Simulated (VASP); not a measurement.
# ZnO in VASP: a series of runs

ZnO is run at these levels: PBE+D3(BJ); tasks: single point.

Everything below comes from runs of VASP 6.6.1. Logs are shortened: lines on timing, memory, paths and dates and some standing lists are left out, and cuts for length are marked.

## Step 1: The cell of the first run

The cell holds a slab with vacuum, 2 atoms: a = 3.361 Å, b = 3.361 Å, c = 28.000 Å, α = 90.00°, β = 90.00°, γ = 120.00°.

## Step 2: Single point, PBE+D3(BJ)

INCAR reads:

```
PREC = Accurate
ENCUT = 520
EDIFF = 1E-6
ISMEAR = 0
SIGMA = 0.02
LREAL = F
LASPH = T
NELM = 120
ALGO = Normal
ISIF = 2
LWAVE = F
LCHARG = F
LDIPOL = T
IDIPOL = 3
DIPOL = 0.5 0.5 0.500
GGA = PE
IVDW = 12
NBANDS = 16
GGA_COMPAT = F
NELMDL = -8
```

KPOINTS reads:

```
Automatic mesh
0
Gamma
  9 9 1
```

POSCAR reads:

```
ZnO
1.0
    3.3610000000      0.0000000000      0.0000000000
   -1.6805000000      2.9107113821      0.0000000000
    0.0000000000      0.0000000000     28.0000000000
Zn O
1 1
Direct
    0.3333333333      0.6666666667      0.5025535714
    0.6666666667      0.3333333333      0.4974464286
```

Potentials or basis: VASP PAW PBE potentials, release 64 (Zn, O).

Started as:

```sh
$ cat potpaw_PBE.64/Zn/POTCAR potpaw_PBE.64/O/POTCAR > POTCAR
$ mpirun -np 1 vasp_std > vasp.out
```

OUTCAR:

```text
PREC = Accurate
   ENCUT = 520
   EDIFF = 1E-6
   ISMEAR = 0
   LREAL = F
   LASPH = T
   NELM = 120
   ISIF = 2
   GGA = PE
   IVDW = 12
   NELMDL = -8
 IVDW          = 12

 ion  position               nearest neighbor table
   1  0.333  0.667  0.503-   2 1.95   2 1.95   2 1.95
   2  0.667  0.333  0.497-   1 1.95   1 1.95   1 1.95

  LATTYP: Found a hexagonal cell.
 ALAT       =     3.3610000000
 C/A-ratio  =     8.3308539125

  Lattice vectors:

 A1 = (   3.3610000000,   0.0000000000,   0.0000000000)
 A2 = (  -1.6805000000,   2.9107113821,   0.0000000000)
 A3 = (   0.0000000000,   0.0000000000,  28.0000000000)

Analysis of symmetry for initial positions (statically):
=====================================================================
 Subroutine PRICEL returns:
 Original cell was already a primitive cell.

 Routine SETGRP: Setting up the symmetry group for a
 hexagonal supercell.

 Subroutine GETGRP returns: Found  6 space group operations
 (whereof  6 operations were pure point group operations)
 out of a pool of 24 trial point group operations.

The static configuration has the point symmetry C_3v.

Analysis of symmetry for dynamics (positions and initial velocities):
=====================================================================
 Subroutine PRICEL returns:
 Original cell was already a primitive cell.

 Routine SETGRP: Setting up the symmetry group for a
 hexagonal supercell.

 Subroutine GETGRP returns: Found  6 space group operations
 (whereof  6 operations were pure point group operations)
 out of a pool of 24 trial point group operations.

The dynamic configuration has the point symmetry C_3v.

 Subroutine INISYM returns: Found  6 space group operations
 (whereof  6 operations are pure point group operations),
 and found     1 'primitive' translations

----------------------------------------------------------------------------------------

                                     Primitive cell

  volume of cell :     273.9212

  direct lattice vectors                    reciprocal lattice vectors
     3.361000000  0.000000000  0.000000000     0.297530497  0.171779312  0.000000000
    -1.680500000  2.910711382  0.000000000     0.000000000  0.343558625  0.000000000
     0.000000000  0.000000000 28.000000000     0.000000000  0.000000000  0.035714286

  length of vectors
     3.361000000  3.361000000 28.000000000     0.343558625  0.343558625  0.035714286
[... 73 lines left out ...]
   NFREE  =      0    steps in history (QN), initial steepest desc. (CG)
   ISIF   =      2    stress and relaxation
   ISYM   =      2    0-nonsym 1-usesym 2-fastsym
   POTIM  = 0.5000    time-step for ionic-motion
   TEBEG  =    0.0;   TEEND  =   0.0 temperature during run
   PSTRESS=    0.0 pullay stress
   NELECT =      18.0000    total number of electrons
   NUPDOWN=      -1.0000    fix difference up-down
   EMIN   =  10.00;   EMAX   =-10.00  energy-range for DOS
   EFERMI =   0.00;   METHOD = LEGACY
   ISMEAR =     0;   SIGMA  =   0.02  broadening in eV -4-tet -1-fermi 0-gaus
   EFERMI_NEDOS =   21; number of points for ismear=-14 and -15
   IALGO  =     38    algorithm
   IMIX   =      4    mixing-type and parameters
     AMIX     =   0.40;   BMIX     =  1.00
     AMIX_MAG =   1.60;   BMIX_MAG =  1.00
  volume/ion in A,a.u.               =     136.96       924.26
  Fermi-wavevector in a.u.,A,eV,Ry     =   0.660628  1.248406  5.937985  0.436430
  Thomas-Fermi vector in A             =   1.733135
   LORBIT       =      0    0 simple, 1 ext, 2 COOP (PROOUT), +10 PAW based schemes
   GGA     = PE    functional components
   LHFCALC =     F    Hartree Fock is set to
   AEXX    =    0.0000 exact exchange contribution
   IVDW    =    12    specifies the selected vdW correction
   LEPSILON=     F    determine dielectric tensor
   LRPA    =     F    only Hartree local field effects (RPA)
 non-spin polarized calculation
 Gauss-broadening in eV      SIGMA  =   0.02
  energy-cutoff  :      520.00
  volume of cell :      273.92
 maximum number of plane-waves:      7393
 NGX is ok and might be reduce to    28
   NGX = 13   NGY = 13   NGZ =105

 dipolmoment           0.000000      0.000000      0.000000 electrons x Angstroem

 number of electron      18.0000000 magnetization

 dipolmoment           0.000000      0.000000     -0.046765 electrons x Angstroem

 Free energy of the ion-electron system (eV)
  ---------------------------------------------------
  ext. energy  EPLUGINS =         0.00000000
  ---------------------------------------------------
  free energy    TOTEN  =        -8.40833367 eV

  energy without entropy =       -8.40833367  energy(sigma->0) =       -8.40833367

 E-fermi :  -4.8258     XC(G=0):  -1.4537

 val. band max:       -4.9320675301   @ k =   0.0000   0.0000   0.0000
 cond. band min:      -3.3295148025   @ k =   0.0000   0.0000   0.0000
 fundamental gap:      1.6025527276
 Fermi energy:        -4.8257672166

 k-point     1 :       0.0000    0.0000    0.0000
  band No.  band energies     occupation
      1     -21.8546      2.00000
      2     -10.6557      2.00000
      3     -10.6557      2.00000
      4      -9.6286      2.00000
      5      -9.5686      2.00000
      6      -9.5686      2.00000
[... 205 lines left out ...]
      3      -9.9407      2.00000
      4      -9.7734      2.00000
      5      -9.5812      2.00000
      6      -8.9989      2.00000
[... 8 lines left out ...]
     15       5.9856      0.00000
     16       6.0196      0.00000

------------------------ aborting loop because EDIFF is reached ----------------------------------------

 vacuum level on the upper side and lower side of the slab       (xc-potential included)        -0.430         0.418

 Edisp (eV)   -0.15420

 E8    (eV) :    -0.0622

  FORCE on cell =-STRESS in cart. coord.  units (eV):
  Direction    XX          YY          ZZ          XY          YZ          ZX
  --------------------------------------------------------------------------------------
  -------------------------------------------------------------------------------------
  Total      -1.96815    -1.96815    -0.08657    -0.00000     0.00000    -0.00000
  in kB     -11.51179   -11.51179    -0.50638    -0.00000     0.00000    -0.00000
  external pressure =       -7.84 kB  Pullay stress =        0.00 kB

 VOLUME and BASIS-vectors are now :
 -----------------------------------------------------------------------------
  energy-cutoff  :      520.00
  volume of cell :      273.92
      direct lattice vectors                 reciprocal lattice vectors
     3.361000000  0.000000000  0.000000000     0.297530497  0.171779312  0.000000000
    -1.680500000  2.910711382  0.000000000     0.000000000  0.343558625  0.000000000
     0.000000000  0.000000000 28.000000000     0.000000000  0.000000000  0.035714286

 POSITION                                       TOTAL-FORCE (eV/Angst)
 -----------------------------------------------------------------------------------
     -0.00000      1.94047     14.07150        -0.000000      0.000000     -0.470845
      1.68050      0.97024     13.92850         0.000000     -0.000000      0.470845
 -----------------------------------------------------------------------------------
    total drift:                               -0.000001      0.000001     -0.000630

  FREE ENERGIE OF THE ION-ELECTRON SYSTEM (eV)
  ---------------------------------------------------
  free  energy   TOTEN  =        -8.5625310460 eV

  energy  without entropy=       -8.5625310460  energy(sigma->0) =       -8.56253105

 vacuum level on the upper side and lower side of the slab         0.118         0.983
```

stdout:

```text
POSCAR found type information on POSCAR ZnO
 POSCAR found :  2 types and       2 ions
 scaLAPACK will be used
 LDA part: xc-table for (Slater+PW92), standard interpolation
 POSCAR, INCAR and KPOINTS ok, starting setup
 FFT: planning ... GRIDC
 FFT: planning ... GRID_SOFT
 FFT: planning ... GRID
 WAVECAR not read
 entering main loop
```

Run time: 2.5 min. Hardware: 1 thread of Intel Xeon 8481C, shared host; peak memory 0.4 GiB.

What came out:

| Property | Result |
| --- | --- |
| Free energy | -8.5625 eV |
| Largest force | 0.471 eV/Å |
| Band gap on the k mesh | 1.60 eV |
| Dispersion energy per atom | -0.077 eV |

Forces in eV/Å, atoms in the order of the input:
```
Zn   0.000  0.000 -0.471
O    0.000  0.000  0.471
```

Levels at points of the mesh, in eV from the valence-band top:
```
           k point  band 7  band 8  band 9  band 10  band 11  band 12
(0.00, 0.00, 0.00)   -2.07    0.00    0.00     1.60     4.58     5.18
```

## Step 3: Single point, PBE+D3(BJ)

This run uses another cell than the first one.

INCAR reads:

```
PREC = Accurate ; ENCUT = 520
EDIFF = 1E-6 ; ISMEAR = 0
SIGMA = 0.02 ; LREAL = False
LASPH = True ; NELM = 120
ALGO = Normal ; ISIF = 2
LWAVE = False ; LCHARG = False
LDIPOL = True ; IDIPOL = 3
DIPOL = 0.5 0.5 0.500 ; GGA = PE
IVDW = 12 ; NBANDS = 16
GGA_COMPAT = False ; NELMDL = -8
```

KPOINTS is that of step 2.

POSCAR reads:

```
ZnO
1.0
    3.1500000000      0.0000000000      0.0000000000
   -1.5750000000      2.7279800219      0.0000000000
    0.0000000000      0.0000000000     28.0000000000
Zn O
1 1
Direct
    0.3333333333      0.6666666667      0.5127500000
    0.6666666667      0.3333333333      0.4872500000
```

Potentials or basis: VASP PAW PBE potentials, release 64 (Zn, O).

Started as:

```sh
$ cat potpaw_PBE.64/Zn/POTCAR potpaw_PBE.64/O/POTCAR > POTCAR
$ mpirun -np 1 vasp_std > vasp.out
```

Run time: 71 s. Hardware: 1 thread of Intel Xeon (Emerald Rapids), shared host; peak memory 0.35 GiB.

The run converged. Its results:

```
Free energy                : -7.8549 eV
Largest force              : 2.318 eV/Å
Band gap on the k mesh     : 0.86 eV
Dispersion energy per atom : -0.087 eV
```

Forces in eV/Å, atoms in the order of the input:
```
Zn   0.000  0.000 -2.318
O    0.000  0.000  2.318
```

Levels at points of the mesh, in eV from the valence-band top:
```tsv
k point	band 7	band 8	band 9	band 10	band 11	band 12
(0.00, 0.00, 0.00)	-3.17	0.00	0.00	0.86	3.41	3.91
```

## Step 4: Single point, PBE+D3(BJ)

This run uses another cell than the first one.

INCAR reads:

```
SYSTEM = ZnO
  PREC = Accurate
  ENCUT = 520
  EDIFF = 1E-6
  ISMEAR = 0
  SIGMA = 0.02
  LREAL = .False.
  LASPH = .True.
  NELM = 120
  ALGO = Normal
  ISIF = 2
  LWAVE = .False.
  LCHARG = .False.
  LDIPOL = .True.
  IDIPOL = 3
  DIPOL = 0.5 0.5 0.500
  GGA = PE
  IVDW = 12
  NBANDS = 16
  GGA_COMPAT = .False.
  NELMDL = -8
```

KPOINTS reads:

```
regular mesh
0
Gamma
  9 9 1
  0 0 0
```

POSCAR reads:

```
ZnO
1.0
    3.1920000000      0.0000000000      0.0000000000
   -1.5960000000      2.7643530889      0.0000000000
    0.0000000000      0.0000000000     28.0000000000
Zn O
1 1
Direct
    0.3333333333      0.6666666667      0.5178571429
    0.6666666667      0.3333333333      0.4821428571
```

Started as:

```sh
$ cat potpaw_PBE.64/Zn/POTCAR potpaw_PBE.64/O/POTCAR > POTCAR
$ mpirun -np 1 vasp_std > vasp.out
```

Wall time 1.7 min (1 thread of Intel Xeon 8481C, shared host); peak memory 0.36 GiB.

It converged, with:

```yaml
Free_energy: -6.9427 eV
Largest_force: 3.835 eV/Å
Band_gap_on_the_k_mesh: 0.25 eV
Dispersion_energy_per_atom: -0.084 eV
```

Forces in eV/Å, atoms in the order of the input:
```
Zn   0.000  0.000 -3.835
O    0.000  0.000  3.835
```

Levels at points of the mesh, in eV from the valence-band top:
```
           k point  band 6  band 7  band 8  band 9  band 10  band 11  band 12  band 13
(0.00, 0.00, 0.00)   -5.33   -3.60    0.00    0.00     0.25     3.04     3.59     4.54
```

Caveat: semilocal functionals underestimate gaps, and a narrow one can read as zero.

## Step 5: Single point, PBE+D3(BJ)

This run uses another cell than the first one.

INCAR reads:

```
PREC     = Accurate       # precision mode
ENCUT    = 520            # plane-wave cutoff, eV
EDIFF    = 1E-6           # SCF threshold, eV
ISMEAR   = 0              # smearing method
SIGMA    = 0.02           # smearing width, eV
LREAL    = F              # projectors in reciprocal space
LASPH    = T              # aspherical terms in the spheres
NELM     = 120            # most SCF steps
ALGO     = Normal         # electronic algorithm
ISIF     = 2              # what is computed and relaxed
LWAVE    = F              # write WAVECAR
LCHARG   = F              # write CHGCAR
LDIPOL   = T            
IDIPOL   = 3            
DIPOL    = 0.5 0.5 0.500
GGA      = PE             # functional
IVDW     = 12             # dispersion correction
NBANDS   = 16             # bands
GGA_COMPAT= F            
NELMDL   = -8
```

KPOINTS reads:

```
regular mesh
0
Gamma
  9 9 1
```

POSCAR reads:

```
ZnO
1.0
    3.1500000000      0.0000000000      0.0000000000
   -1.5750000000      2.7279800219      0.0000000000
    0.0000000000      0.0000000000     28.0000000000
Zn O
1 1
Direct
    0.3333333333      0.6666666667      0.5178571429
    0.6666666667      0.3333333333      0.4821428571
```

Started as:

```sh
$ cat potpaw_PBE.64/Zn/POTCAR potpaw_PBE.64/O/POTCAR > POTCAR
$ mpirun -np 1 vasp_std > vasp.out
```

Wall time 85 s (1 thread of Intel Xeon (Emerald Rapids), shared host); peak memory 0.36 GiB.

Results (log left out):

```yaml
Free_energy: -6.9797 eV
Largest_force: 3.762 eV/Å
Band_gap_on_the_k_mesh: 0.16 eV
Dispersion_energy_per_atom: -0.086 eV
```

Forces in eV/Å, atoms in the order of the input:
```
Zn   0.000  0.000 -3.762
O    0.000  0.000  3.762
```

Levels at points of the mesh, in eV from the valence-band top:
```csv
k point,band 5,band 6,band 7,band 8,band 9,band 10,band 11,band 12,band 13,band 14
"(0.00, 0.00, 0.00)",-5.37,-5.37,-3.74,0.00,0.00,0.16,2.97,3.52,4.48,5.56
```

Caveat: semilocal functionals underestimate gaps, and a narrow one can read as zero.

## Step 6: Summary

```csv
cell,gap on the mesh (eV),largest force (eV/Å)
"a = 3.361, b = 3.361, c = 28.000 Å, angles 90.0, 90.0, 120.0°, 2 atoms, atomic positions A",1.60,0.47
"a = 3.150, b = 3.150, c = 28.000 Å, angles 90.0, 90.0, 120.0°, 2 atoms, atomic positions B",0.86,2.32
"a = 3.192, b = 3.192, c = 28.000 Å, angles 90.0, 90.0, 120.0°, 2 atoms, atomic positions C",0.25,3.84
"a = 3.150, b = 3.150, c = 28.000 Å, angles 90.0, 90.0, 120.0°, 2 atoms, atomic positions C",0.16,3.76
```

Alike in all rows: task single point; level PBE+D3(BJ); potentials or basis VASP PAW PBE potentials, release 64 (Zn, O); no spin polarisation; k mesh 9 × 9 × 1; cutoff (eV) 520; smearing gaussian 0.02 eV.

Caveats: semilocal functionals underestimate gaps, and a narrow one can read as zero (at least some runs).

Total energies depend on the potentials used, so only differences within one code and one set of settings carry meaning.
